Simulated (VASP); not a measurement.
Write the native input for VASP 6.6.1 that does the following.

- Task: single point
- Functional: r2SCAN
- Potentials or basis: VASP PAW PBE potentials, release 64 (Al, N)
- Cutoff: 660 eV
- k mesh: 8 × 8 × 8
- Occupations: gaussian, width 0.01 eV
- Spin: no spin polarisation
- Dipole correction: no
- Further INCAR settings: ALGO = Normal; EDIFF = 1e-06; NBANDS = 11

AlN:

```xyz
2
Lattice="0.0000 2.1740 2.1740 2.1740 0.0000 2.1740 2.1740 2.1740 0.0000" Properties=species:S:1:pos:R:3 pbc="T T T"
Al    0.0000    0.0000    0.0000
N     1.0870    1.0870    1.0870
```

The input as run:

POSCAR

```
AlN
1.0
    0.0000000000      2.1739752682      2.1739752682
    2.1739752682      0.0000000000      2.1739752682
    2.1739752682      2.1739752682      0.0000000000
Al N
1 1
Direct
    0.0000000000      0.0000000000      0.0000000000
    0.2500000000      0.2500000000      0.2500000000
```

INCAR.step1

```
SYSTEM = AlN
ALGO = Normal
EDIFF = 1E-5
ENCUT = 660
GGA = PE
GGA_COMPAT = .False.
ISMEAR = 0
LASPH = .True.
LCHARG = .False.
LREAL = .False.
LWAVE = .True.
NBANDS = 11
NELM = 120
PREC = Accurate
SIGMA = 0.01
```

INCAR.step2

```
SYSTEM = AlN
ALGO = Normal
EDIFF = 1E-6
ENCUT = 660
GGA_COMPAT = .False.
ISIF = 2
ISMEAR = 0
ISTART = 1
LASPH = .True.
LCHARG = .False.
LMIXTAU = .True.
LREAL = .False.
LWAVE = .False.
METAGGA = R2SCAN
NBANDS = 11
NELM = 120
PREC = Accurate
SIGMA = 0.01
```

KPOINTS

```
k-points
0
Gamma
  8 8 8
  0 0 0
```

Potentials or basis: VASP PAW PBE potentials, release 64 (Al, N).

Launch:

```sh
$ cat potpaw_PBE.64/Al/POTCAR potpaw_PBE.64/N/POTCAR > POTCAR
$ cp INCAR.step1 INCAR
$ mpirun -np 1 vasp_std > vasp.out
$ cp INCAR.step2 INCAR
$ mpirun -np 1 vasp_std > vasp.out
```

It gave:

The pressure is 2.9 GPa and the band gap on the k mesh is 3.94 eV (least direct gap 5.02 eV).

Caveat: the PAW data sets were made with another functional, which shifts forces and pressure a little.

Run time: 52 s on 1 thread of Intel Xeon 8481C (shared host), peak memory 0.16 GiB.
